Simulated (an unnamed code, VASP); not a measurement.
## CoO in VASP and in the unnamed code

Contents of INCAR:

```
SYSTEM = CoO
PREC     = Accurate       ! precision mode
ENCUT    = 700            ! plane-wave cutoff, eV
EDIFF    = 1E-6           ! SCF threshold, eV
ISMEAR   = 0              ! smearing method
SIGMA    = 0.05           ! smearing width, eV
LREAL    = .False.        ! projectors in reciprocal space
LASPH    = .True.         ! aspherical terms in the spheres
NELM     = 200            ! most SCF steps
ALGO     = Normal         ! electronic algorithm
ISIF     = 2              ! what is computed and relaxed
LWAVE    = .False.        ! write WAVECAR
LCHARG   = .True.         ! write CHGCAR
MAGMOM   = 2.87 0 0 0.62 0 0 ! initial moments
LORBIT   = 11             ! projections on sites
LSORBIT  = .True.         ! spin-orbit coupling
GGA_COMPAT= .False.      
LORBMOM  = .True.       
LMAXMIX  = 4              ! l up to which the mixer works
LDAU     = .True.         ! DFT+U
LDAUTYPE = 2            
LDAUL    = 2 -1           ! shell
LDAUU    = 4 0            ! U, eV
LDAUJ    = 0 0          
LDAUPRINT= 1            
GGA      = CA             ! functional
LVHAR    = .True.       
NBANDS   = 35             ! bands
```

KPOINTS

```
Automatic mesh
0
Gamma
  8 8 8
  0 0 0
```

POSCAR

```
CoO
1.0
    0.0000000000      2.1315016600      2.1315016600
    2.1315016600      0.0000000000      2.1315016600
    2.1315016600      2.1315016600      0.0000000000
Co O
1 1
Direct
    0.0000000000      0.0000000000      0.0000000000
    0.5000000000      0.5000000000      0.5000000000
```

Input for the unnamed code:

```yaml
crystal:
  lattice:
    - [0.0, 2.13150166, 2.13150166]
    - [2.13150166, 0.0, 2.13150166]
    - [2.13150166, 2.13150166, 0.0]
  atoms:
    - { symbol: Co, position: [0.0, 0.0, 0.0], spin: 1.0, spin_axis: [1.0, 0.0, 0.0] }
    - { symbol: O, position: [0.5, 0.5, 0.5] }
basis:
  ecutwfc: 420
  ecutrho_ratio: 4
kpoints:
  mp_grid: { grid: [8, 8, 8] }
hamiltonian:
  xc: lda
  hubbard:
    sites:
      - { site: 0, l: d, u_eff: 4.0, starting_ns: [{ occupation_matrix: s0 }] }
    occupation_matrices:
      s0:
        spinor_matrix:
          - [[0.495, 0.0], [0.0, 0.0], [0.0, 0.0], [0.0, 0.0], [0.0, 0.0], [-0.475, 0.0], [0.0, 0.0], [0.0, 0.0], [0.0, 0.0], [0.0, 0.0]]
          - [[0.0, 0.0], [0.97, 0.0], [0.0, 0.0], [0.0, 0.0], [0.0, 0.0], [0.0, 0.0], [0.0, 0.0], [0.0, 0.0], [0.0, 0.0], [0.0, 0.0]]
          - [[0.0, 0.0], [0.0, 0.0], [0.495, 0.0], [0.0, 0.0], [0.0, 0.0], [0.0, 0.0], [0.0, 0.0], [0.475, 0.0], [0.0, 0.0], [0.0, 0.0]]
          - [[0.0, 0.0], [0.0, 0.0], [0.0, 0.0], [0.495, 0.0], [0.0, 0.0], [0.0, 0.0], [0.0, 0.0], [0.0, 0.0], [0.475, 0.0], [0.0, 0.0]]
          - [[0.0, 0.0], [0.0, 0.0], [0.0, 0.0], [0.0, 0.0], [0.97, 0.0], [0.0, 0.0], [0.0, 0.0], [0.0, 0.0], [0.0, 0.0], [0.0, 0.0]]
          - [[-0.475, 0.0], [0.0, 0.0], [0.0, 0.0], [0.0, 0.0], [0.0, 0.0], [0.495, 0.0], [0.0, 0.0], [0.0, 0.0], [0.0, 0.0], [0.0, 0.0]]
          - [[0.0, 0.0], [0.0, 0.0], [0.0, 0.0], [0.0, 0.0], [0.0, 0.0], [0.0, 0.0], [0.97, 0.0], [0.0, 0.0], [0.0, 0.0], [0.0, 0.0]]
          - [[0.0, 0.0], [0.0, 0.0], [0.475, 0.0], [0.0, 0.0], [0.0, 0.0], [0.0, 0.0], [0.0, 0.0], [0.495, 0.0], [0.0, 0.0], [0.0, 0.0]]
          - [[0.0, 0.0], [0.0, 0.0], [0.0, 0.0], [0.475, 0.0], [0.0, 0.0], [0.0, 0.0], [0.0, 0.0], [0.0, 0.0], [0.495, 0.0], [0.0, 0.0]]
          - [[0.0, 0.0], [0.0, 0.0], [0.0, 0.0], [0.0, 0.0], [0.0, 0.0], [0.0, 0.0], [0.0, 0.0], [0.0, 0.0], [0.0, 0.0], [0.97, 0.0]]
    ns_hold: { iters: 5 }
scf:
  occupations: { method: gaussian, width: 0.05 }
  lower_state_search: "off"
  max_iter: 150
output:
  forces: true
  stress: true
  eigenvalues: true
  populations: true
  hubbard: { sites: [{ site: 0, l: d }] }
magnetization:
  noncollinear: true
  spin_orbit: true
```

Alike in both runs: task single point; functional LDA; k mesh 8 × 8 × 8; occupations gaussian, width 0.05 eV; non-collinear spin, spin-orbit coupling; Hubbard terms Co d U = 4.0 eV.

|  | VASP | unnamed code |
| --- | --- | --- |
| version | VASP 6.6.1 | unnamed code |
| potentials or method | VASP PAW LDA potentials, release 64 (Co_sv, O) | plane waves, PAW |
| plane-wave cutoff (eV) | 700 | 420 |
| valence electrons in the cell | 23 | 23 |

|  | VASP | unnamed code | unnamed code less VASP |
| --- | --- | --- | --- |
| pressure (GPa) | -11.9 | -8.9 | +2.98 |
| traceless stress, the component that is largest in VASP (GPa) | -4.57 | -4.77 | -0.193 |
| net moment per atom (μB) | 1.49 | 1.49 | -0.001 |

LDA's correlation is that of Perdew and Zunger in VASP and of Perdew and Wang (1992) in the unnamed code. The programs project onto different local orbitals, so the same U acts differently, and such runs can settle in different states. The unnamed code's warnings: specified occupation not kept, stress scf threshold loose, symmetry narrowed by occupation matrices.

Cost of the runs:

|  | VASP | unnamed code |
| --- | --- | --- |
| wall time | not given | 145 s |
| run on | 1 core | 2 threads |
| processor | Intel Xeon Platinum 8488C (Sapphire Rapids) | Arm Neoverse N1 |
| launch command | `mpirun -np 1 vasp_ncl > vasp.out` | `dft run input.yaml --threads 2 --pin off --max-ram 3072MiB --backend cpu --events-out ev --progress --plain --runs-dir out` |

Each time is that of a single run on a shared host, so it is rough. A run may also have computed things that aren't shown. The unnamed code was a development build. These times show the scale of the cost.
